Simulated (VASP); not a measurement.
# KPrBr4 (P4/mmm) in VASP: vibrations by perturbation theory with PBE

Aim: the vibrations by perturbation theory of KPrBr4 with PBE.

Everything below comes from runs of VASP 6.6.1. Logs are shortened: lines on timing, memory, paths and dates and some standing lists are left out, and cuts for length are marked.

## Step 1: The cell of the first run

The structure is tetragonal, space group P4/mmm (No. 123). Conventional cell: a = 5.149 Å, b = 5.149 Å, c = 7.889 Å, α = 90.00°, β = 90.00°, γ = 90.00°. K (site symmetry 4/mmm) has 8 Br at 3.38 Å within 4.4 Å. Pr (site symmetry 4/mmm) has 8 Br at 3.11 Å within 4.1 Å. Within 4.1 Å of Br (site symmetry 2mm) lie 2 Pr at 3.11 Å and 2 K at 3.38 Å and 5 Br at 3.50 to 3.64 Å.

## Step 2: Vibrations by perturbation theory, PBE

Contents of INCAR:

```
PREC = Accurate
ENCUT = 500
EDIFF = 1E-8
ISMEAR = 0
SIGMA = 0.01
LREAL = F
LASPH = T
NELM = 200
ALGO = Normal
ISIF = 2
LWAVE = F
LCHARG = F
GGA = PE
NBANDS = 33
IBRION = 8
NSW = 1
LEPSILON = T
GGA_COMPAT = F
LMAXMIX = 6
KPAR = 4
```

Contents of KPOINTS:

```
regular mesh
0
Gamma
  6 6 4
```

Contents of POSCAR:

```
KPrBr4
1.0
    5.1492955084      0.0000000000      0.0000000000
    0.0000000000      5.1492955084      0.0000000000
    0.0000000000      0.0000000000      7.8887194943
K Pr Br
1 1 4
Direct
    0.5000000000      0.5000000000      0.5000000000
    0.0000000000      0.0000000000      0.0000000000
    0.5000000000      0.0000000000      0.7784038853
    0.0000000000      0.5000000000      0.2215961147
    0.5000000000      0.0000000000      0.2215961147
    0.0000000000      0.5000000000      0.7784038853
```

Potentials or basis: VASP PAW PBE potentials, release 64 (K_sv, Pr_3, Br), 4f in core.

The run is started by

```sh
$ cat potpaw_PBE.64/K_sv/POTCAR potpaw_PBE.64/Pr_3/POTCAR potpaw_PBE.64/Br/POTCAR > POTCAR
$ mpirun -np 4 vasp_std > vasp.out
```

OUTCAR:

```text
PREC = Accurate
   ENCUT = 500
   EDIFF = 1E-8
   ISMEAR = 0
   LREAL = F
   LASPH = T
   NELM = 200
   ISIF = 2
   GGA = PE
   IBRION = 8
   NSW = 1
   LEPSILON = T

 ion  position               nearest neighbor table
   1  0.500  0.500  0.500-
   2  0.000  0.000  0.000-   3 3.11   4 3.11   5 3.11   6 3.11   4 3.11   6 3.11   3 3.11   5 3.11

   3  0.500  0.000  0.778-   2 3.11   2 3.11
   4  0.000  0.500  0.222-   2 3.11   2 3.11
   5  0.500  0.000  0.222-   2 3.11   2 3.11
   6  0.000  0.500  0.778-   2 3.11   2 3.11

  LATTYP: Found a simple tetragonal cell.
 ALAT       =     5.1492955084
 C/A-ratio  =     1.5319997622

  Lattice vectors:

 A1 = (   5.1492955084,   0.0000000000,   0.0000000000)
 A2 = (   0.0000000000,   5.1492955084,   0.0000000000)
 A3 = (   0.0000000000,   0.0000000000,   7.8887194943)

Analysis of symmetry for initial positions (statically):
=====================================================================
 Subroutine PRICEL returns:
 Original cell was already a primitive cell.

 Routine SETGRP: Setting up the symmetry group for a
[... 1200 lines left out ...]
  1Y    -0.000000   -1.125572    0.000000   -0.000000   -0.083846    0.000000   -0.000000    0.566084    0.000000   -0.000000    0.038625    0.000000   -0.000000    0.566084    0.000000    0.000000    0.038625    0.000000
  1Z     0.000000   -0.000000   -1.689901    0.000000    0.000000    1.312132   -0.000000   -0.000000    0.094442   -0.000000    0.000000    0.094442   -0.000000   -0.000000    0.094442   -0.000000    0.000000    0.094442
  2X    -0.084590   -0.000000    0.000000   -1.131715   -0.000000    0.000000    0.549663    0.000000    0.000000    0.058489   -0.000000    0.000000    0.549663    0.000000    0.000000    0.058489   -0.000000    0.000000
  2Y     0.000000   -0.084590    0.000000    0.000000   -1.131715    0.000000    0.000000    0.058489    0.000000   -0.000000    0.549663    0.000000    0.000000    0.058489    0.000000   -0.000000    0.549663    0.000000
  2Z     0.000000   -0.000000    1.301398    0.000000   -0.000000   -7.384285    0.000000    0.000000    1.520722   -0.000000   -0.000000    1.520722    0.000000    0.000000    1.520722   -0.000000   -0.000000    1.520722
  3X     0.040278    0.000000    0.000000    0.554082    0.000000    0.000000   -2.521739    0.000000    0.000000    0.034432    0.000000    0.000000    0.382537    0.000000    0.000000    1.510409    0.000000    0.000000
  3Y     0.000000    0.568126    0.000000    0.000000    0.060211    0.000000    0.000000   -1.981526    0.000000    0.000000    0.037216    0.000000    0.000000   -0.192457    0.000000    0.000000    1.508430    0.000000
  3Z     0.000000    0.000000    0.099870    0.000000    0.000000    1.519722    0.000000    0.000000   -2.764550    0.000000    0.000000    0.054313    0.000000    0.000000    1.747683    0.000000    0.000000   -0.657037
  4X     0.568126    0.000000    0.000000    0.060211    0.000000    0.000000    0.037216    0.000000   -0.000000   -1.981526    0.000000    0.000000    1.508430    0.000000   -0.000000   -0.192457    0.000000   -0.000000
  4Y     0.000000    0.040278    0.000000    0.000000    0.554082    0.000000    0.000000    0.034432   -0.000000    0.000000   -2.521739   -0.000000    0.000000    1.510409   -0.000000    0.000000    0.382537   -0.000000
  4Z     0.000000    0.000000    0.099870    0.000000    0.000000    1.519722    0.000000    0.000000    0.054313    0.000000    0.000000   -2.764550    0.000000    0.000000   -0.657037    0.000000    0.000000    1.747683
  5X     0.040278    0.000000    0.000000    0.554082    0.000000    0.000000    0.382537    0.000000    0.000000    1.510409    0.000000    0.000000   -2.521739    0.000000    0.000000    0.034432    0.000000    0.000000
  5Y     0.000000    0.568126    0.000000    0.000000    0.060211    0.000000    0.000000   -0.192457    0.000000    0.000000    1.508430    0.000000    0.000000   -1.981526    0.000000    0.000000    0.037216    0.000000
  5Z     0.000000    0.000000    0.099870    0.000000    0.000000    1.519722    0.000000    0.000000    1.747683    0.000000    0.000000   -0.657037    0.000000    0.000000   -2.764550    0.000000    0.000000    0.054313
  6X     0.568126    0.000000    0.000000    0.060211    0.000000    0.000000    1.508430    0.000000   -0.000000   -0.192457    0.000000   -0.000000    0.037216    0.000000   -0.000000   -1.981526    0.000000    0.000000
  6Y     0.000000    0.040278    0.000000    0.000000    0.554082    0.000000    0.000000    1.510409   -0.000000    0.000000    0.382537   -0.000000    0.000000    0.034432   -0.000000    0.000000   -2.521739   -0.000000
  6Z     0.000000    0.000000    0.099870    0.000000    0.000000    1.519722    0.000000    0.000000   -0.657037    0.000000    0.000000    1.747683    0.000000    0.000000    0.054313    0.000000    0.000000   -2.764550

 Eigenvectors and eigenvalues of the dynamical matrix
 ----------------------------------------------------

   1 f  =    4.287167 THz    26.937063 2PiTHz  143.004490 cm-1    17.730289 meV
             X         Y         Z           dx          dy          dz
      2.574648  2.574648  3.944360    -0.000000    0.000000   -0.407684
      0.000000  0.000000  0.000000    -0.000000   -0.000000    0.819931
      2.574648  0.000000  6.140610     0.000000   -0.000000   -0.200940
      0.000000  2.574648  1.748110     0.000000   -0.000000   -0.200940
      2.574648  0.000000  1.748110     0.000000   -0.000000   -0.200940
      0.000000  2.574648  6.140610     0.000000    0.000000   -0.200940
[... 145 lines left out ...]
  18 f/i=    0.004685 THz     0.029434 2PiTHz    0.156263 cm-1     0.019374 meV
             X         Y         Z           dx          dy          dz
      2.574648  2.574648  3.944360    -0.162245   -0.228081    0.000000
      0.000000  0.000000  0.000000    -0.309034   -0.434433    0.000000
      2.574648  0.000000  6.140610    -0.231432   -0.325235    0.000000
      0.000000  2.574648  1.748110    -0.231356   -0.325341    0.000000
      2.574648  0.000000  1.748110    -0.231432   -0.325235    0.000000
      0.000000  2.574648  6.140610    -0.231356   -0.325341    0.000000

--------------------------------------------------------------------------------------------------------

 MACROSCOPIC STATIC DIELECTRIC TENSOR IONIC CONTRIBUTION
 ------------------------------------------------------
          17.474029     0.000000    -0.000000
           0.000000    17.474029    -0.000000
          -0.000000    -0.000000     3.633216
 ------------------------------------------------------

 ELASTIC MODULI CONTR FROM IONIC RELAXATION (kBar)
 Direction    XX          YY          ZZ          XY          YZ          ZX
 --------------------------------------------------------------------------------
 XX         -48.6450     25.8642    -53.0903      0.0000     -0.0000     -0.0000
 YY          25.8642    -48.6450    -53.0903      0.0000     -0.0000      0.0000
 ZZ         -53.0903    -53.0903   -247.4513      0.0000     -0.0000      0.0000
 XY           0.0000      0.0000      0.0000      0.0000      0.0000      0.0000
 YZ          -0.0000     -0.0000     -0.0000      0.0000    -36.4147      0.0000
 ZX          -0.0000      0.0000      0.0000      0.0000      0.0000    -34.4316
 --------------------------------------------------------------------------------

 PIEZOELECTRIC TENSOR IONIC CONTR  for field in x, y, z        (C/m^2)
          XX          YY          ZZ          XY          YZ          ZX
  --------------------------------------------------------------------------------
  x     0.00000    -0.00000    -0.00000     0.00000    -0.00000     0.00000
  y    -0.00000    -0.00000    -0.00000     0.00000     0.00000     0.00000
  z    -0.00000    -0.00000     0.00000     0.00000     0.00000    -0.00000
```

OSZICAR:

```text
N       E                     dE             d eps       ncg     rms          rms(c)
DAV:   1     0.353252408359E+03    0.35325E+03   -0.20338E+04  1980   0.122E+03
DAV:   2     0.509676196960E+01   -0.34816E+03   -0.33465E+03  2589   0.276E+02
DAV:   3    -0.232047441225E+02   -0.28302E+02   -0.28081E+02  3000   0.740E+01
DAV:   4    -0.238738488476E+02   -0.66910E+00   -0.66697E+00  2853   0.116E+01
[... 394 lines left out ...]
RMM:  14    -0.155674517418E+00   -0.10979E-07   -0.40251E-07  8547   0.157E-04    0.672E-06
RMM:  15    -0.155674523581E+00   -0.61629E-08    0.49714E-07  8404   0.138E-04    0.241E-06
RMM:  16    -0.155674519816E+00    0.37651E-08   -0.12064E-07  8432   0.127E-04    0.393E-06
RMM:  17    -0.155674518973E+00    0.84298E-09    0.60990E-08  8158   0.120E-04    0.284E-06
 Linear response finished
```

Run time: 26 min. Hardware: 4 MPI ranks of Intel Xeon 6975P-C (Granite Rapids), shared host; peak memory 1.1 GiB.

What came out:

* Electronic dielectric tensor (diagonal): 3.76, 3.76, 3.13
* Born charges (mean of the diagonal): K +1.29; Pr +4.04; Br -1.33 e
* Highest phonon frequency at Γ, LO-TO splitting left out: 143 cm⁻¹

Phonon frequencies in cm⁻¹ (negative: imaginary):
| q point | frequencies |
| --- | --- |
| (0.000, 0.000, 0.000) | 0 0 0 38 50 50 51 51 91 91 105 114 116 116 118 118 133 143 |

Electronic dielectric tensor:
```
3.76 0.00 0.00
0.00 3.76 0.00
0.00 0.00 3.13
```

Born effective charge tensors (e):
atom 1, K
```
1.08 0.00 0.00
0.00 1.08 0.00
0.00 0.00 1.71
```
atom 2, Pr
```
4.73 0.00 0.00
0.00 4.73 0.00
0.00 0.00 2.66
```
atom 3, Br
```
-2.13  0.00  0.00
 0.00 -0.77  0.00
 0.00  0.00 -1.09
```
atom 4, Br
```
-0.77  0.00  0.00
 0.00 -2.13  0.00
 0.00  0.00 -1.09
```
atom 5, Br
```
-2.13  0.00  0.00
 0.00 -0.77  0.00
 0.00  0.00 -1.09
```
atom 6, Br
```
-0.77  0.00  0.00
 0.00 -2.13  0.00
 0.00  0.00 -1.09
```

Caveat: spin-orbit coupling is left out, which moves the levels of the heavy elements; the 4f electrons are frozen in the core, so they carry no moment and show no levels; the run has no spin polarisation.
